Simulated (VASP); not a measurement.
A run of VASP 6.6.1 is set up as follows.

File INCAR:

```
SYSTEM = Ni2O
PREC = Accurate
ENCUT = 600
EDIFF = 1E-6
ISMEAR = -1
SIGMA = 0.06122561905347299
LREAL = .FALSE.
LASPH = .TRUE.
NELM = 120
ALGO = Normal
ISIF = 2
LWAVE = .FALSE.
LCHARG = .FALSE.
GGA = PE
NBANDS = 20
GGA_COMPAT = .FALSE.
```

Contents of KPOINTS:

```
Automatic mesh
0
G
  13 13 13
  0 0 0
```

Contents of POSCAR:

```
Ni2O
1.0
    0.0000000000      2.4590906200      2.4590906200
    2.4590906200      0.0000000000      2.4590906200
    2.4590906200      2.4590906200      0.0000000000
Ni O
2 1
Direct
    0.2500000000      0.2500000000      0.2500000000
    0.7500000000      0.7500000000      0.7500000000
    0.0000000000      0.0000000000      0.0000000000
```

Potentials or basis: VASP PAW PBE potentials, release 64 (Ni, O).

Launch:

```sh
$ cat potpaw_PBE.64/Ni/POTCAR potpaw_PBE.64/O/POTCAR > POTCAR
$ mpirun -np 1 vasp_std > vasp.out
```

Task: What does it give for the band gap on the k mesh?

Result: Zero (bands 13 and 14 overlap by 0.41 eV).

Task: Predict the pressure.

Result: 10.9 GPa.

Caveat: the cell stands under pressure; the run has no spin polarisation. Spin polarisation is off, so any magnetic state and its effect on volume and gap are missing.

Run time: the PBE single point behind this (3 atoms in its input) needed 48 s on one MPI rank of Intel Xeon 8481C. The host was shared with other jobs, which can slow a run.
